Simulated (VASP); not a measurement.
A run of VASP 6.6.1 is set up as follows.

Contents of INCAR:

```
SYSTEM = BeCdO2
PREC     = Accurate       ! precision mode
ENCUT    = 600            ! plane-wave cutoff, eV
EDIFF    = 1E-6           ! SCF threshold, eV
ISMEAR   = 0              ! smearing method
SIGMA    = 0.15           ! smearing width, eV
LREAL    = .False.        ! projectors in reciprocal space
LASPH    = .True.         ! aspherical terms in the spheres
NELM     = 120            ! most SCF steps
ALGO     = Normal         ! electronic algorithm
ISIF     = 2              ! what is computed and relaxed
LWAVE    = .False.        ! write WAVECAR
LCHARG   = .True.         ! write CHGCAR
GGA      = PE             ! functional
LELF     = .True.         ! ELF
LVHAR    = .True.       
NBANDS   = 21             ! bands
GGA_COMPAT= .False.
```

The input KPOINTS:

```
regular mesh
0
Gamma
  4 4 3
  0 0 0
```

File POSCAR:

```
BeCdO2
1.0
    3.0217055502      0.0000000000      0.0000000000
    0.0000000000      3.0217055502      0.0000000000
    0.0000000000      0.0000000000      4.8405338344
Be Cd O
1 1 2
Direct
    0.0000000000      0.0000000000      0.0000000000
    0.5000000000      0.5000000000      0.5000000000
    0.0000000000      0.5000000000      0.1716119314
    0.5000000000      0.0000000000      0.8283880686
```

Potentials or basis: VASP PAW PBE potentials, release 64 (Be, Cd, O).

Command:

```console
$ cat potpaw_PBE.64/Be/POTCAR potpaw_PBE.64/Cd/POTCAR potpaw_PBE.64/O/POTCAR > POTCAR
$ mpirun -np 1 vasp_std > vasp.out
```

Q: Predict the largest force.

A: 0.105 eV/Å.

Q: Estimate the band gap on the k mesh.

A: 0.93 eV.

Q: Estimate the pressure.

A: 0.8 GPa.

Forces in eV/Å, atoms in the order of the input:
```
Be   0.000  0.000  0.000
Cd   0.000  0.000  0.000
O    0.000  0.000 -0.105
O    0.000  0.000  0.105
```

Caveat: the k points lie up to 0.52 Å⁻¹ apart.

The PBE single point behind this (4 atoms in its input) took 9.3 s (wall time) on one MPI rank of Intel Xeon 8481C. The host was shared with other jobs, which can slow a run.
